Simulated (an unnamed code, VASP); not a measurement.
**One calculation of HgPt, two programs**

The input INCAR:

```
PREC = Accurate ; ENCUT = 520
EDIFF = 1E-8 ; ISMEAR = -1
SIGMA = 0.05 ; LREAL = False
LASPH = True ; NELM = 100
ALGO = Normal ; ISIF = 2
LWAVE = False ; LCHARG = False
GGA = CA ; LEFG = True
NBANDS = 18
```

KPOINTS

```
regular mesh
0
Gamma
  10 10 8
```

The input POSCAR:

```
HgPt
1.0
    2.9710000000      0.0000000000      0.0000000000
    0.0000000000      2.9710000000      0.0000000000
    0.0000000000      0.0000000000      3.8250000000
Hg Pt
1 1
Direct
   -0.0600000000     -0.0600000000     -0.0600000000
    0.5600000000      0.5600000000      0.5600000000
```

Input for the unnamed code:

```yaml
crystal:
  lattice:
    - [2.971, 0.0, 0.0]
    - [0.0, 2.971, 0.0]
    - [0.0, 0.0, 3.825]
  atoms:
    - { symbol: Hg, position: [-0.06, -0.06, -0.06] }
    - { symbol: Pt, position: [0.56, 0.56, 0.56] }
kpoints:
  mp_grid: { grid: [10, 10, 8] }
scf:
  occupations: { method: fermi_dirac, width: 0.05 }
hamiltonian:
  xc: lda
  pseudopotentials: { kind: paw }
output:
  forces: true
  stress: true
  eigenvalues: true
  efg: { contact_densities: true }
  populations: true
  write_density: true
  write_potential: true
  elf: true
  volumetric_format: npy
```

Change from the starting cell: shortest bond scaled by 0.76, PAW files.

Alike in both runs: task electric field gradients; functional LDA; k mesh 10 × 10 × 8; occupations fermi-dirac, width 0.05 eV; no spin polarisation.

```csv
,VASP,unnamed code
version,VASP 6.6.1,unnamed code
potentials or method,"VASP PAW LDA potentials, release 64 (Hg, Pt)","PAW with the unnamed code's default frozen-core files, scalar-relativistic"
plane-wave cutoff (eV),520,420
valence electrons in the cell,22,38
```

The unnamed code gave:

* pressure (GPa): 47.4
* traceless stress, the component that is largest in VASP (GPa): 38.65
* rms of the force components (eV/Å): 7.464
* size of Vzz on the site where it differs most (V/Å²): 77.4

Question: What did VASP give for the same quantities?

Answer: Pressure (GPa): 51.0; traceless stress, the component that is largest in VASP (GPa): 39.85; rms of the force components (eV/Å): 7.749; size of Vzz on the site where it differs most (V/Å²): 199.8.

LDA's correlation is that of Perdew and Zunger in VASP and of Perdew and Wang (1992) in the unnamed code. Atom by atom the forces differ by 0.286 eV/Å (rms over components). Both programs put the cell under a high pressure, so it lies far from rest at this level. One of these differences is far larger than is usual between the two programs; its cause wasn't traced. VASP's potentials hold 22 valence electrons a cell and the unnamed code's 38, so a difference there can come from the potentials and not from the codes.

Neither program's run includes spin-orbit coupling.

Run times:

|  | unnamed code | VASP |
| --- | --- | --- |
| wall time | 20 s | not given |
| run on | 1 thread | 1 core |
| processor | Arm Neoverse V1 | virtual AMD Turin |
| launch command | `dft run input.yaml --threads 1 --pin off --max-ram 2048MiB --backend cpu --events-out ev --progress --plain --runs-dir out` | `mpirun -np 1 vasp_std > vasp.out` |

Each time is that of a single run on a host shared with other jobs, which can slow it. A time includes anything else that the run computed. The unnamed code was a development build.
